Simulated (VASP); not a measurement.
Here is a VASP 6.6.1 calculation.

POSCAR

```
BAs
1.0
    0.0000000000      2.3885000000      2.3885000000
    2.3885000000      0.0000000000      2.3885000000
    2.3885000000      2.3885000000      0.0000000000
B As
1 1
Direct
    0.0000000000      0.0000000000      0.0000000000
    0.2918672807      0.2081327193      0.2918672807
```

File INCAR.step1:

```
PREC = Accurate ; ENCUT = 550
ISMEAR = -1 ; SIGMA = 0.05
LREAL = F ; LASPH = T
NELM = 120 ; NBANDS = 11
GGA = PE ; ALGO = Normal
EDIFF = 1E-5 ; LWAVE = T
LCHARG = F ; GGA_COMPAT = F
```

Contents of INCAR.step2:

```
PREC = Accurate ; ENCUT = 550
EDIFF = 1E-6 ; ISMEAR = -1
SIGMA = 0.05 ; LREAL = F
LASPH = T ; NELM = 120
ALGO = Normal ; ISIF = 2
LWAVE = F ; LCHARG = F
METAGGA = R2SCAN ; LMIXTAU = T
NBANDS = 11 ; ISTART = 1
GGA_COMPAT = F
```

The input KPOINTS:

```
regular mesh
0
Gamma
  6 6 6
```

Potentials or basis: VASP PAW PBE potentials, release 64 (B, As).

Run with:

```bash
$ cat potpaw_PBE.64/B/POTCAR potpaw_PBE.64/As/POTCAR > POTCAR
$ cp INCAR.step1 INCAR
$ mpirun -np 1 vasp_std > vasp.out
$ cp INCAR.step2 INCAR
$ mpirun -np 1 vasp_std > vasp.out
```

Predict the pressure.

3.6 GPa.

Estimate the band gap on the k mesh.

zero (bands 4 and 5 overlap by 0.47 eV).

Stress tensor (GPa, compression positive):
```
 4.78  0.00 -8.81
 0.00  1.10  0.00
-8.81  0.00  4.78
```

Caveat: the k points lie up to 0.38 Å⁻¹ apart; semilocal functionals underestimate gaps, and a narrow one can read as zero; the PAW data sets were made with another functional, which shifts forces and pressure a little.

Time and hardware: the r2SCAN single point behind this (2 atoms in its input) needed 52 s on one MPI rank of Intel Xeon Platinum 8375C (Ice Lake). The host was shared, so the time is rough.
